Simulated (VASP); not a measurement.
# GaN (Pm) in VASP: further runs

GaN is run at these levels: PBE; tasks: single point.

Everything below comes from runs of VASP 6.6.1. Logs are shortened: lines on timing, memory, paths and dates and some standing lists are left out, and cuts for length are marked.

### Step 1. The cell of the first run

The structure is monoclinic, space group Pm (No. 6). The conventional cell has a = 5.243 Å, b = 3.218 Å, c = 11.361 Å, α = 90.00°, β = 101.09°, γ = 90.00°. Within 2.6 Å of Ga (site symmetry m) lie 4 N at 1.97 to 1.98 Å. Ga (site symmetry m) has 1 Ga at 1.91 Å and 4 N at 1.97 to 2.41 Å within 2.5 Å. Ga (site symmetry m) has 4 N at 1.97 to 1.98 Å within 2.6 Å. Ga (site symmetry m) has 4 N at 1.97 to 1.98 Å within 2.6 Å. Within 2.5 Å of Ga (site symmetry m) lie 1 Ga at 1.91 Å and 3 N at 1.97 to 1.98 Å. Within 2.6 Å of Ga (site symmetry m) lie 4 N at 1.97 to 1.98 Å. Within 2.6 Å of Ga (site symmetry m) lie 4 N at 1.97 to 1.98 Å. Ga (site symmetry m) has 4 N at 1.97 to 1.98 Å within 2.6 Å.

### Step 2. Single point, PBE

INCAR reads:

```
PREC = Accurate
ENCUT = 520
EDIFF = 1E-7
ISMEAR = 0
SIGMA = 0.05
LREAL = Auto
LASPH = True
NELM = 60
ALGO = Normal
ISIF = 2
LWAVE = False
LCHARG = False
GGA = PE
NBANDS = 86
```

KPOINTS reads:

```
regular mesh
0
Gamma
  8 5 3
```

POSCAR reads:

```
GaN
1.0
    1.6092144556     -2.7872411973      0.0000000000
    0.0000000000      0.0000000000     -5.2430304416
    9.6552867333      5.5744823947     -2.1847707850
Ga N
8 8
Direct
    0.5000000000     -0.3463816870      0.8333333333
    1.0000000000     -0.0338566870      0.0833333333
    0.5000000000     -0.1380316870      0.3333333333
    0.0000000000     -0.2422066870      0.5833333333
    1.0000000000      0.1188933130      0.9166666667
    0.5000000000      0.4314183130      0.1666666667
    1.0000000000      0.3272433130      0.4166666667
    0.5000000000      0.2230683130      0.6666666667
    0.5000000000      0.2768816870      0.8333333333
    1.0000000000      0.5894066870      0.0833333333
    0.5000000000      0.4852316870      0.3333333333
    0.0000000000      0.3810566870      0.5833333333
    1.0000000000     -0.2578433130      0.9166666667
    0.5000000000      0.0546816870      0.1666666667
    1.0000000000     -0.0494933130      0.4166666667
    0.5000000000     -0.1536683130      0.6666666667
```

Potentials or basis: VASP PAW PBE potentials, release 64 (Ga_d, N).

Launch:

```console
cat potpaw_PBE.64/Ga_d/POTCAR potpaw_PBE.64/N/POTCAR > POTCAR
mpirun -np 1 vasp_std > vasp.out
```

OUTCAR:

```text
PREC = Accurate
   ENCUT = 520
   EDIFF = 1E-7
   ISMEAR = 0
   LREAL = Auto
   LASPH = True
   NELM = 60
   ISIF = 2
   GGA = PE

 ion  position               nearest neighbor table
   1  0.500  0.654  0.833-  16 1.97  13 1.97  13 1.97   9 1.98
   2  0.000  0.966  0.083-   5 1.91  14 1.97  14 1.97  10 1.98
   3  0.500  0.862  0.333-  14 1.97  15 1.97  15 1.97  11 1.98
   4  0.000  0.758  0.583-  15 1.97  16 1.97  16 1.97  12 1.98
   5  0.000  0.119  0.917-   2 1.91   9 1.97   9 1.97  13 1.98
   6  0.500  0.431  0.167-  11 1.97  10 1.97  10 1.97  14 1.98
   7  0.000  0.327  0.417-  12 1.97  11 1.97  11 1.97  15 1.98
   8  0.500  0.223  0.667-   9 1.97  12 1.97  12 1.97  16 1.98
   9  0.500  0.277  0.833-   8 1.97   5 1.97   5 1.97   1 1.98
  10  0.000  0.589  0.083-   6 1.97   6 1.97   2 1.98
  11  0.500  0.485  0.333-   6 1.97   7 1.97   7 1.97   3 1.98
  12  0.000  0.381  0.583-   7 1.97   8 1.97   8 1.97   4 1.98
  13  0.000  0.742  0.917-   1 1.97   1 1.97   5 1.98
  14  0.500  0.055  0.167-   3 1.97   2 1.97   2 1.97   6 1.98
  15  0.000  0.951  0.417-   4 1.97   3 1.97   3 1.97   7 1.98
  16  0.500  0.846  0.667-   1 1.97   4 1.97   4 1.97   8 1.98

  LATTYP: Found a simple monoclinic cell.
 ALAT       =     5.2430304416
 B/A-ratio  =     0.6138489843
 C/A-ratio  =     2.1668792758
 COS(beta)  =    -0.1923042066

  Lattice vectors:

 A1 = (   0.0000000000,   0.0000000000,  -5.2430304416)
 A2 = (   1.6092144556,  -2.7872411973,   0.0000000000)
 A3 = (  -9.6552867333,  -5.5744823947,   2.1847707850)

Analysis of symmetry for initial positions (statically):
=====================================================================
 Subroutine PRICEL returns:
 Original cell was already a primitive cell.

 Routine SETGRP: Setting up the symmetry group for a
 simple monoclinic supercell.

 Subroutine GETGRP returns: Found  2 space group operations
 (whereof  2 operations were pure point group operations)
 out of a pool of  4 trial point group operations.

The static configuration has the point symmetry C_1h.

Analysis of symmetry for dynamics (positions and initial velocities):
=====================================================================
 Subroutine PRICEL returns:
 Original cell was already a primitive cell.

 Routine SETGRP: Setting up the symmetry group for a
 simple monoclinic supercell.

 Subroutine GETGRP returns: Found  2 space group operations
 (whereof  2 operations were pure point group operations)
[... 136 lines left out ...]
   ISIF   =      2    stress and relaxation
   ISYM   =      2    0-nonsym 1-usesym 2-fastsym
   POTIM  = 0.5000    time-step for ionic-motion
   TEBEG  =    0.0;   TEEND  =   0.0 temperature during run
   PSTRESS=    0.0 pullay stress
   NELECT =     144.0000    total number of electrons
   NUPDOWN=      -1.0000    fix difference up-down
   EMIN   =  10.00;   EMAX   =-10.00  energy-range for DOS
   EFERMI =   0.00;   METHOD = LEGACY
   ISMEAR =     0;   SIGMA  =   0.05  broadening in eV -4-tet -1-fermi 0-gaus
   EFERMI_NEDOS =   21; number of points for ismear=-14 and -15
   IALGO  =     38    algorithm
   IMIX   =      4    mixing-type and parameters
     AMIX     =   0.40;   BMIX     =  1.00
     AMIX_MAG =   1.60;   BMIX_MAG =  1.00
  volume/ion in A,a.u.               =      11.76        79.35
  Fermi-wavevector in a.u.,A,eV,Ry     =   1.497529  2.829920 30.512351  2.242595
  Thomas-Fermi vector in A             =   2.609406
   LORBIT       =      0    0 simple, 1 ext, 2 COOP (PROOUT), +10 PAW based schemes
   GGA     = PE    functional components
   LHFCALC =     F    Hartree Fock is set to
   AEXX    =    0.0000 exact exchange contribution
   IVDW    =     0    specifies the selected vdW correction
   LEPSILON=     F    determine dielectric tensor
   LRPA    =     F    only Hartree local field effects (RPA)
 non-spin polarized calculation
 Gauss-broadening in eV      SIGMA  =   0.05
  energy-cutoff  :      520.00
  volume of cell :      188.13
 maximum number of plane-waves:      5108
 NGX is ok and might be reduce to    24
   NGX = 11   NGY = 19   NGZ = 43

 number of electron     143.9999994 magnetization

 Free energy of the ion-electron system (eV)
  ---------------------------------------------------
  ext. energy  EPLUGINS =         0.00000000
  ---------------------------------------------------
  free energy    TOTEN  =       -90.81915553 eV

  energy without entropy =      -90.81913106  energy(sigma->0) =      -90.81914330

 E-fermi :   6.3288     XC(G=0): -11.5117

 val. band max:        6.2211594731   @ k =   0.1250   0.4000   0.0000
 cond. band min:       6.4251783675   @ k =   0.0000   0.0000   0.3333
 fundamental gap:      0.2040188945
 Fermi energy:         6.3288102249

 k-point     1 :       0.0000    0.0000    0.0000
  band No.  band energies     occupation
      1     -11.1829      2.00000
      2     -10.6032      2.00000
      3     -10.3300      2.00000
      4      -9.9736      2.00000
      5      -9.9083      2.00000
      6      -9.8933      2.00000
[... 2077 lines left out ...]
     83      12.0407      0.00000
     84      12.4340      0.00000

 [... further k-points ...]

 [bands above 84 left out]

------------------------ aborting loop because EDIFF is reached ----------------------------------------

  FORCE on cell =-STRESS in cart. coord.  units (eV):
  Direction    XX          YY          ZZ          XY          YZ          ZX
  --------------------------------------------------------------------------------------
  -------------------------------------------------------------------------------------
  Total       15.0826330      7.8060554      6.7780181      6.3017010      0.4156693      0.7199506
  in kB      128.4478686     66.4785243     57.7234742     53.6670265      3.5399549      6.1312982
  external PRESSURE =      84.2166224 kB  Pullay stress =       0.0000000 kB

 VOLUME and BASIS-vectors are now :
 -----------------------------------------------------------------------------
  energy-cutoff  :      520.00
  volume of cell :      188.13
      direct lattice vectors                 reciprocal lattice vectors
     1.609214456 -2.787241197  0.000000000     0.155355303 -0.269083279  0.000000000
     0.000000000  0.000000000 -5.243030442    -0.032368277 -0.018687834 -0.190729390
     9.655286733  5.574482395 -2.184770785     0.077677652  0.044847213  0.000000000

 POSITION                                       TOTAL-FORCE (eV/Angst)
 -----------------------------------------------------------------------------------
      8.85068      3.25178     -5.24758         0.318340      0.183793      0.904953
      0.80461      0.46454     -5.24758         8.977146      5.182958      0.584458
      4.02304      0.46454     -5.24758        -0.336901     -0.194510     -0.357947
      5.63225      3.25178     -5.24758        -0.140174     -0.080930      0.114598
      8.85068      5.10994     -2.62607        -8.186168     -4.726286     -3.560631
      2.41382     -0.46454     -2.62607        -0.592906     -0.342315      0.954994
[... 8 lines left out ...]
      4.02304      2.32270     -5.89386         0.336236      0.194126     -0.005145
      7.24147      2.32270     -5.89386         0.294789      0.170196     -0.106024
 -----------------------------------------------------------------------------------
    total drift:                                0.000420      0.000242     -0.005732

  FREE ENERGIE OF THE ION-ELECTRON SYSTEM (eV)
  ---------------------------------------------------
  free  energy   TOTEN  =       -90.8191555322 eV

  energy  without entropy=      -90.8191310637  energy(sigma->0) =      -90.81914330
```

stdout:

```text
POSCAR found type information on POSCAR GaN
 POSCAR found :  2 types and      16 ions
 scaLAPACK will be used
 LDA part: xc-table for (Slater+PW92), standard interpolation
 POSCAR, INCAR and KPOINTS ok, starting setup
 FFT: planning ... GRIDC
 FFT: planning ... GRID_SOFT
 FFT: planning ... GRID
 WAVECAR not read
 entering main loop
```

It took 23 min on 1 thread of Intel Xeon Platinum 8488C (Sapphire Rapids), shared host; peak memory 0.52 GiB.

What came out:

| Quantity | Value |
| --- | --- |
| Free energy | -90.8192 eV |
| Pressure | 8.4 GPa |
| Largest force | 10.382 eV/Å |
| Band gap on the k mesh | 0.20 eV, indirect (least direct gap 0.49 eV) |

Forces in eV/Å, atoms in the order of the input:
```
Ga   0.318  0.184  0.905
Ga   8.977  5.183  0.584
Ga  -0.337 -0.195 -0.358
Ga  -0.140 -0.081  0.115
Ga  -8.186 -4.726 -3.561
Ga  -0.593 -0.342  0.955
Ga   0.084  0.049  0.209
Ga   0.156  0.090 -0.261
N   -0.985 -0.569  0.145
N   -1.133 -0.654 -0.815
N   -0.263 -0.152 -0.054
N   -0.212 -0.122 -0.011
N    0.153  0.088  2.272
N    1.530  0.883 -0.015
N    0.336  0.194 -0.005
N    0.295  0.170 -0.106
```

Stress tensor (GPa, compression positive):
```
12.84  5.37  0.61
 5.37  6.65  0.35
 0.61  0.35  5.77
```

Caveat: forces of over 1 eV/Å act on the atoms, so gaps and moduli don't describe the material at rest. A k mesh can miss the band edges.

### Step 3. Single point, PBE

INCAR reads:

```
SYSTEM = GaN
PREC = Accurate
ENCUT = 520
EDIFF = 1E-6
ISMEAR = 0
SIGMA = 0.05
LREAL = Auto
LASPH = .TRUE.
NELM = 80
ALGO = Normal
ISIF = 2
LWAVE = .FALSE.
LCHARG = .FALSE.
GGA = PE
NBANDS = 86
```

KPOINTS reads:

```
regular mesh
0
G
  8 5 3
  0 0 0
```

POSCAR reads:

```
GaN
1.0
    1.6092144556     -2.7872411973      0.0000000000
    0.0000000000      0.0000000000     -5.2430304416
    9.6552867333      5.5744823947     -0.8740131746
Ga N
8 8
Direct
    0.5000000000     -0.1380483537      0.8333333333
    1.0000000000     -0.0130233537      0.0833333333
    0.5000000000     -0.0546983537      0.3333333333
    0.0000000000     -0.0963733537      0.5833333333
    1.0000000000      0.3480599797      0.9166666667
    0.5000000000      0.4730849797      0.1666666667
    1.0000000000      0.4314099797      0.4166666667
    0.5000000000      0.3897349797      0.6666666667
    0.5000000000      0.4852150203      0.8333333333
    1.0000000000      0.6102400203      0.0833333333
    0.5000000000      0.5685650203      0.3333333333
    0.0000000000      0.5268900203      0.5833333333
    1.0000000000     -0.0286766463      0.9166666667
    0.5000000000      0.0963483537      0.1666666667
    1.0000000000      0.0546733537      0.4166666667
    0.5000000000      0.0129983537      0.6666666667
```

Potentials or basis: VASP PAW PBE potentials, release 64 (Ga_d, N).

Launch:

```console
cat potpaw_PBE.64/Ga_d/POTCAR potpaw_PBE.64/N/POTCAR > POTCAR
mpirun -np 1 vasp_std > vasp.out
```

Run time: 20 min. Hardware: 1 thread of Intel Xeon Platinum 8259CL at 2.50GHz (Skylake/Cascade Lake), shared host; peak memory 0.52 GiB.

The run converged. Its results:

| Quantity | Value |
| --- | --- |
| Free energy | -95.1886 eV |
| Pressure | 1.3 GPa |
| Largest force | 2.859 eV/Å |
| Band gap on the k mesh | 0.80 eV, direct |

Forces on the atoms (eV/Å):
```
Ga   0.353  0.204  0.050
Ga   1.640  0.947  2.142
Ga   0.088  0.051  0.255
Ga  -0.098 -0.057  0.053
Ga  -0.776 -0.448 -2.285
Ga  -0.326 -0.188 -0.537
Ga  -0.206 -0.119 -0.136
Ga  -0.111 -0.064  0.036
N    0.122  0.070 -0.218
N    0.690  0.399  2.586
N    0.388  0.224 -0.039
N    0.176  0.101  0.002
N   -1.605 -0.927 -2.031
N   -0.421 -0.243  0.106
N   -0.002 -0.001 -0.025
N    0.090  0.052  0.041
```

Stress tensor (GPa, compression positive):
```
2.43 1.53 5.48
1.53 0.66 3.16
5.48 3.16 0.69
```

Levels at points of the mesh, in eV from the valence-band top:
| k point | band 68 | band 69 | band 70 | band 71 | band 72 | band 73 | band 74 | band 75 | band 76 | band 77 |
| --- | --- | --- | --- | --- | --- | --- | --- | --- | --- | --- |
| (0.00, 0.00, 0.00) | -1.14 | -0.87 | -0.62 | -0.37 | 0.00 | 0.80 | 3.05 | 3.43 | 3.62 | 4.37 |
| (0.50, 0.00, 0.00) | -2.36 | -2.35 | -2.10 | -1.63 | -0.63 | 2.84 | 4.05 | 4.33 | 4.80 | 5.22 |

Caveat: forces of over 1 eV/Å act on the atoms, so gaps and moduli don't describe the material at rest.
